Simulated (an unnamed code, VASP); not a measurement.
## Na2Nb2O: VASP beside the unnamed code

The input INCAR:

```
SYSTEM = Na2Nb2O
ALGO = Normal
EDIFF = 1E-7
EDIFFG = -0.04
ENCUT = 600
GGA = PE
IBRION = 2
ISIF = 3
ISMEAR = 0
LASPH = .True.
LCHARG = .False.
LREAL = .False.
LWAVE = .False.
NELM = 100
NSW = 90
PREC = Accurate
SIGMA = 0.1
```

KPOINTS

```
k-points
0
Gamma
  6 6 2
  0 0 0
```

The input POSCAR:

```
Na2Nb2O
1.0
    3.6115623700      0.0000000000      0.0000000000
    0.0000000000      3.6115623700      0.0000000000
    0.0000000000      0.0000000000      7.7805298800
Na Nb O
2 2 1
Direct
    0.0000000000      0.0000000000      0.0000000000
    0.5000000000      0.5000000000      0.5000000000
    0.5000000000      0.5000000000      0.7504260600
    0.5000000000      0.5000000000      0.2495739400
    0.5000000000      0.5000000000      0.0000000000
```

Input for the unnamed code:

```yaml
crystal:
  lattice:
    - [3.61156237, 0.0, 0.0]
    - [0.0, 3.61156237, 0.0]
    - [0.0, 0.0, 7.78052988]
  atoms:
    - { symbol: Na, position: [0.0, 0.0, 0.0] }
    - { symbol: Na, position: [0.5, 0.5, 0.5] }
    - { symbol: Nb, position: [0.5, 0.5, 0.75042606] }
    - { symbol: Nb, position: [0.5, 0.5, 0.24957394] }
    - { symbol: O, position: [0.5, 0.5, 0.0] }
basis:
  ecutwfc: 420
kpoints:
  mp_grid: { grid: [6, 6, 2] }
hamiltonian:
  xc: pbe
scf:
  occupations: { method: gaussian, width: 0.1 }
  lower_state_search: "off"
output:
  forces: true
  stress: true
  eigenvalues: true
relax:
  adjacent_minimum: "off"
  f_tol: 0.04
  max_steps: 70
  cell: { stress_tol: 0.4 }
```

Alike in both runs: task relaxation of cell and atoms; functional PBE; k mesh 6 × 6 × 2; occupations gaussian, width 0.1 eV; no spin polarisation.

|  | VASP | unnamed code |
| --- | --- | --- |
| version | VASP 6.6.1 | unnamed code |
| potentials or method | VASP PAW PBE potentials, release 64 (Na_pv, Nb_sv, O) | scalar-relativistic, plane waves, PAW |
| plane-wave cutoff (eV) | 600 | 420 |
| valence electrons in the cell | 46 | 50 |

VASP gave:

```
gap on the k mesh at the Fermi level, each at its own relaxed structure (eV)  : none
relaxed volume (Å³/atom)                                                      : 19.05
relaxed length of the cell vector where the two differ most in proportion (Å) : 10.496
```

What did the unnamed code give for the same quantities?

gap on the k mesh at the Fermi level, each at its own relaxed structure (eV): none; relaxed volume (Å³/atom): 19.21; relaxed length of the cell vector where the two differ most in proportion (Å): 10.617.

A gap of «none» marks a metal or a gap that the smearing closes. VASP's potentials hold 46 valence electrons a cell and the unnamed code's 50, so a difference there can come from the potentials and not from the codes.

The k mesh is coarse, so the values compare programs but aren't converged.

Cost of the runs:

- unnamed code: 103 s of wall time on 1 thread of an Intel Xeon at 2.5 GHz (Skylake/Cascade Lake), started by `dft run input.yaml --threads 1 --pin off --max-ram 2560MiB --backend cpu --events-out ev --progress --plain --runs-dir out`.

Each run was timed once on a shared host, so it is rough. The unnamed code's time covers its whole relaxation, of 14 steps. The unnamed code was a development build.
